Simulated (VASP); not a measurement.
# Te2As (P4mm) in VASP: single point with PBE

Aim: the single point of Te2As with PBE.

Everything below comes from runs of VASP 6.6.1. Logs are shortened: lines on timing, memory, paths and dates and some standing lists are left out, and cuts for length are marked.

## Step 1: The cell of the first run

It takes space group P4mm (No. 99, tetragonal). The conventional cell has a = 8.321 Å, b = 8.321 Å, c = 4.029 Å, α = 90.00°, β = 90.00°, γ = 90.00°. Within 3.7 Å of Te (site symmetry m) lie 2 As at 2.80 to 2.81 Å and 2 Te at 3.12 Å. As (site symmetry 2mm) has 4 Te at 2.80 to 2.81 Å within 3.7 Å.

The cell was generated, and may not be a known phase.

## Step 2: Single point, PBE

Contents of INCAR:

```
  PREC = Accurate
  ENCUT = 500
  EDIFF = 1E-6
  ISMEAR = 0
  SIGMA = 0.2
  LREAL = False
  LASPH = True
  NELM = 120
  ALGO = Normal
  ISIF = 2
  LWAVE = False
  LCHARG = False
  GGA = PE
  NBANDS = 26
  GGA_COMPAT = False
```

Contents of KPOINTS:

```
regular mesh
0
Gamma
  3 3 4
```

Contents of POSCAR:

```
Te2As
1.0
    8.3212747271      0.0000000000      0.0000000000
    0.0000000000      8.3212747271      0.0000000000
    0.0000000000      0.0000000000      4.0286803531
Te As
4 2
Direct
    0.7648143029      0.5000000000      0.4322288176
    0.2351856971      0.5000000000      0.4322288176
    0.5000000000      0.7648143029      0.4322288176
    0.5000000000      0.2351856971      0.4322288176
    0.5000000000      0.0000000000      0.9303688247
    0.0000000000      0.5000000000      0.9303688247
```

Potentials or basis: VASP PAW PBE potentials, release 64 (Te, As).

Run with:

```
$ cat potpaw_PBE.64/Te/POTCAR potpaw_PBE.64/As/POTCAR > POTCAR
$ mpirun -np 1 vasp_std > vasp.out
```

OUTCAR:

```text
PREC = Accurate
   ENCUT = 500
   EDIFF = 1E-6
   ISMEAR = 0
   LREAL = False
   LASPH = True
   NELM = 120
   ISIF = 2
   GGA = PE

 ion  position               nearest neighbor table
   1  0.765  0.500  0.432-   6 2.80   6 2.81   3 3.12   4 3.12
   2  0.235  0.500  0.432-   6 2.80   6 2.81   3 3.12   4 3.12
   3  0.500  0.765  0.432-   5 2.80   5 2.81   1 3.12   2 3.12
   4  0.500  0.235  0.432-   5 2.80   5 2.81   1 3.12   2 3.12
   5  0.500  0.000  0.930-   3 2.80   4 2.80   3 2.81   4 2.81
   6  0.000  0.500  0.930-   1 2.80   2 2.80   1 2.81   2 2.81

  LATTYP: Found a simple tetragonal cell.
 ALAT       =     8.3212747271
 C/A-ratio  =     0.4841422120

  Lattice vectors:

 A1 = (   8.3212747271,   0.0000000000,   0.0000000000)
 A2 = (   0.0000000000,   8.3212747271,   0.0000000000)
 A3 = (   0.0000000000,   0.0000000000,   4.0286803531)

Analysis of symmetry for initial positions (statically):
=====================================================================
 Subroutine PRICEL returns:
 Original cell was already a primitive cell.

 Routine SETGRP: Setting up the symmetry group for a
 simple tetragonal supercell.

 Subroutine GETGRP returns: Found  8 space group operations
 (whereof  8 operations were pure point group operations)
 out of a pool of 16 trial point group operations.

The static configuration has the point symmetry C_4v.

Analysis of symmetry for dynamics (positions and initial velocities):
=====================================================================
 Subroutine PRICEL returns:
 Original cell was already a primitive cell.

 Routine SETGRP: Setting up the symmetry group for a
 simple tetragonal supercell.

 Subroutine GETGRP returns: Found  8 space group operations
 (whereof  8 operations were pure point group operations)
 out of a pool of 16 trial point group operations.

The dynamic configuration has the point symmetry C_4v.

 Subroutine INISYM returns: Found  8 space group operations
 (whereof  8 operations are pure point group operations),
 and found     1 'primitive' translations

----------------------------------------------------------------------------------------

                                     Primitive cell

  volume of cell :     278.9604

  direct lattice vectors                    reciprocal lattice vectors
     8.321274727  0.000000000  0.000000000     0.120173896  0.000000000  0.000000000
     0.000000000  8.321274727  0.000000000     0.000000000  0.120173896  0.000000000
     0.000000000  0.000000000  4.028680353     0.000000000  0.000000000  0.248220239

  length of vectors
     8.321274727  8.321274727  4.028680353     0.120173896  0.120173896  0.248220239

  position of ions in fractional coordinates (direct lattice)
     0.764814303  0.500000000  0.432228818
     0.235185697  0.500000000  0.432228818
     0.500000000  0.764814303  0.432228818
     0.500000000  0.235185697  0.432228818
     0.500000000  0.000000000  0.930368825
     0.000000000  0.500000000  0.930368825

  ion indices of the primitive-cell ions
   primitive index   ion index
                 1           1
                 2           2
                 3           3
                 4           4
                 5           5
                 6           6

----------------------------------------------------------------------------------------

 KPOINTS: regular mesh

Automatic generation of k-mesh.
 Grid dimensions read from file:
 generate k-points for:    3    3    4

 Generating k-lattice:

  Cartesian coordinates                     Fractional coordinates (reciprocal lattice)
     0.040057965  0.000000000  0.000000000     0.333333333  0.000000000  0.000000000
     0.000000000  0.040057965  0.000000000     0.000000000  0.333333333  0.000000000
     0.000000000  0.000000000  0.062055060     0.000000000  0.000000000  0.250000000

  Length of vectors
     0.040057965  0.040057965  0.062055060

  Shift w.r.t. Gamma in fractional coordinates (k-lattice)
     0.000000000  0.000000000  0.000000000

 Subroutine IBZKPT returns following result:
 ===========================================

 Found      9 irreducible k-points:

 Following reciprocal coordinates:
            Coordinates               Weight
  0.000000  0.000000  0.000000      1.000000
  0.333333  0.000000  0.000000      4.000000
  0.333333  0.333333  0.000000      4.000000
  0.000000  0.000000  0.250000      2.000000
  0.333333  0.000000  0.250000      8.000000
  0.333333  0.333333  0.250000      8.000000
  0.000000  0.000000  0.500000      1.000000
  0.333333  0.000000  0.500000      4.000000
  0.333333  0.333333  0.500000      4.000000
   k-points           NKPTS =      9   k-points in BZ     NKDIM =      9   number of bands    NBANDS=     26
   number of dos      NEDOS =    301   number of ions     NIONS =      6
   total plane-waves  NPLWV = 122880
   dimension x,y,z NGX =    64 NGY =   64 NGZ =   30
   dimension x,y,z NGXF=   128 NGYF=  128 NGZF=   60
   ions per type =               4   2
   NGX,Y,Z   is equivalent  to a cutoff of  12.79, 12.79, 12.38 a.u.
   NGXF,Y,Z  is equivalent  to a cutoff of  25.57, 25.57, 24.76 a.u.
 SYSTEM =  unknown system
   PREC   = accura    normal or accurate (medium, high low for compatibility)
   ISTART =      0    job   : 0-new  1-cont  2-samecut
   ICHARG =      2    charge: 1-file 2-atom 10-const
   ISPIN  =      1    spin polarized calculation?
   LNONCOLLINEAR =      F non collinear calculations
   LSORBIT =      F    spin-orbit coupling
   LASPH  =      T    aspherical Exc in radial PAW
   ENCUT  =  500.0 eV  36.75 Ry    6.06 a.u.  15.17 15.17  7.35*2*pi/ulx,y,z
   NELM   =    120;   NELMIN=  2; NELMDL= -5     # of ELM steps
   EDIFF  = 0.1E-05   stopping-criterion for ELM
   LREAL  =      F    real-space projection
   EDIFFG = 0.1E-04   stopping-criterion for IOM
   NSW    =      0    number of steps for IOM
   IBRION =     -1    ionic relax: 0-MD 1-quasi-New 2-CG
   NFREE  =      0    steps in history (QN), initial steepest desc. (CG)
   ISIF   =      2    stress and relaxation
   ISYM   =      2    0-nonsym 1-usesym 2-fastsym
   POTIM  = 0.5000    time-step for ionic-motion
   TEBEG  =    0.0;   TEEND  =   0.0 temperature during run
   PSTRESS=    0.0 pullay stress
   NELECT =      34.0000    total number of electrons
   NUPDOWN=      -1.0000    fix difference up-down
   EMIN   =  10.00;   EMAX   =-10.00  energy-range for DOS
   EFERMI =   0.00;   METHOD = LEGACY
   ISMEAR =     0;   SIGMA  =   0.20  broadening in eV -4-tet -1-fermi 0-gaus
   EFERMI_NEDOS =   21; number of points for ismear=-14 and -15
   IALGO  =     38    algorithm
   IMIX   =      4    mixing-type and parameters
     AMIX     =   0.40;   BMIX     =  1.00
     AMIX_MAG =   1.60;   BMIX_MAG =  1.00
  volume/ion in A,a.u.               =      46.49       313.75
  Fermi-wavevector in a.u.,A,eV,Ry     =   0.811684  1.533860  8.963938  0.658831
  Thomas-Fermi vector in A             =   1.921089
   LORBIT       =      0    0 simple, 1 ext, 2 COOP (PROOUT), +10 PAW based schemes
   GGA     = PE    functional components
   LHFCALC =     F    Hartree Fock is set to
   AEXX    =    0.0000 exact exchange contribution
   IVDW    =     0    specifies the selected vdW correction
   LEPSILON=     F    determine dielectric tensor
   LRPA    =     F    only Hartree local field effects (RPA)
 non-spin polarized calculation
 Gauss-broadening in eV      SIGMA  =   0.20
  energy-cutoff  :      500.00
  volume of cell :      278.96
 maximum number of plane-waves:      7107
 NGX is ok and might be reduce to    64

 number of electron      33.9999998 magnetization

 Free energy of the ion-electron system (eV)
  ---------------------------------------------------
  ext. energy  EPLUGINS =         0.00000000
  ---------------------------------------------------
  free energy    TOTEN  =       -19.85721600 eV

  energy without entropy =      -19.74465698  energy(sigma->0) =      -19.80093649

 E-fermi :   1.8733     XC(G=0):  -6.8893

 val. band max:        1.8358894022   @ k =   0.0000   0.0000   0.5000
 cond. band min:       1.9209319656   @ k =   0.3333   0.3333   0.0000
 fundamental gap:      0.0850425634
 Fermi energy:         1.8733353754

 k-point     1 :       0.0000    0.0000    0.0000
  band No.  band energies     occupation
      1     -11.3707      2.00000
      2     -10.6203      2.00000
      3      -9.4748      2.00000
      4      -9.4748      2.00000
      5      -7.6895      2.00000
      6      -5.6807      2.00000
[... 18 lines left out ...]
     25       5.3782      0.00000
     26       5.8655      0.00000

 k-point     2 :       0.3333    0.0000    0.0000
  band No.  band energies     occupation
      1     -11.2417      2.00000
      2     -10.8266      2.00000
      3      -9.5090      2.00000
      4      -9.4743      2.00000
      5      -7.1831      2.00000
      6      -6.1842      2.00000
[... 18 lines left out ...]
     25       5.4032      0.00000
     26       6.3416      0.00000

 k-point     3 :       0.3333    0.3333    0.0000
  band No.  band energies     occupation
      1     -11.1087      2.00000
      2     -10.8738      2.00000
      3     -10.1490      2.00000
      4      -8.8102      2.00000
      5      -7.0077      2.00000
      6      -6.4855      2.00000
[... 137 lines left out ...]
 k-point     8 :       0.3333    0.0000    0.5000
  band No.  band energies     occupation
      1     -10.1551      2.00000
      2      -9.3187      2.00000
      3      -8.9160      2.00000
      4      -8.6871      2.00000
      5      -8.6615      2.00000
      6      -8.3256      2.00000
[... 18 lines left out ...]
     25       6.8619      0.00000
     26       7.7285      0.00000

 k-point     9 :       0.3333    0.3333    0.5000
  band No.  band energies     occupation
      1     -10.0445      2.00000
      2      -9.3451      2.00000
      3      -9.2583      2.00000
      4      -8.6795      2.00000
      5      -8.6666      2.00000
      6      -8.0273      2.00000
[... 18 lines left out ...]
     25       6.6242      0.00000
     26       6.9664      0.00000

------------------------ aborting loop because EDIFF is reached ----------------------------------------

  FORCE on cell =-STRESS in cart. coord.  units (eV):
  Direction    XX          YY          ZZ          XY          YZ          ZX
  --------------------------------------------------------------------------------------
  -------------------------------------------------------------------------------------
  Total        0.0788642      0.0788642      0.2978933      0.0000000      0.0000000      0.0000000
  in kB        0.4529476      0.4529476      1.7109163      0.0000000      0.0000000      0.0000000
  external PRESSURE =       0.8722705 kB  Pullay stress =       0.0000000 kB

 VOLUME and BASIS-vectors are now :
 -----------------------------------------------------------------------------
  energy-cutoff  :      500.00
  volume of cell :      278.96
      direct lattice vectors                 reciprocal lattice vectors
     8.321274727  0.000000000  0.000000000     0.120173896  0.000000000  0.000000000
     0.000000000  8.321274727  0.000000000     0.000000000  0.120173896  0.000000000
     0.000000000  0.000000000  4.028680353     0.000000000  0.000000000  0.248220239

 POSITION                                       TOTAL-FORCE (eV/Angst)
 -----------------------------------------------------------------------------------
      6.36423      4.16064      1.74131         0.016670     -0.000000     -0.003104
      1.95704      4.16064      1.74131        -0.016670     -0.000000     -0.003104
      4.16064      6.36423      1.74131        -0.000000      0.016670     -0.003104
      4.16064      1.95704      1.74131        -0.000000     -0.016670     -0.003104
      4.16064      0.00000      3.74816        -0.000000     -0.000000      0.006209
      0.00000      4.16064      3.74816        -0.000000     -0.000000      0.006209
 -----------------------------------------------------------------------------------
    total drift:                                0.000000      0.000000      0.000359

  FREE ENERGIE OF THE ION-ELECTRON SYSTEM (eV)
  ---------------------------------------------------
  free  energy   TOTEN  =       -19.8572160033 eV

  energy  without entropy=      -19.7446569833  energy(sigma->0) =      -19.80093649
```

It took 66 s on 1 thread of Intel Xeon (Emerald Rapids), shared host; peak memory 0.35 GiB.

Results:

```
Free energy            : -19.8572 eV
Pressure               : 0.1 GPa
Largest force          : 0.017 eV/Å
Band gap on the k mesh : zero (bands 17 and 18 overlap by 1.35 eV)
```

Forces on the atoms (eV/Å):
```
Te   0.017  0.000 -0.003
Te  -0.017  0.000 -0.003
Te   0.000  0.017 -0.003
Te   0.000 -0.017 -0.003
As   0.000  0.000  0.006
As   0.000  0.000  0.006
```

Caveat: the k points lie up to 0.39 Å⁻¹ apart, too coarse for converged energies and pressures of a metal; spin-orbit coupling is left out, which moves the levels of the heavy elements.

The gap in the log of VASP goes by the Fermi energy; the results here count the filled bands.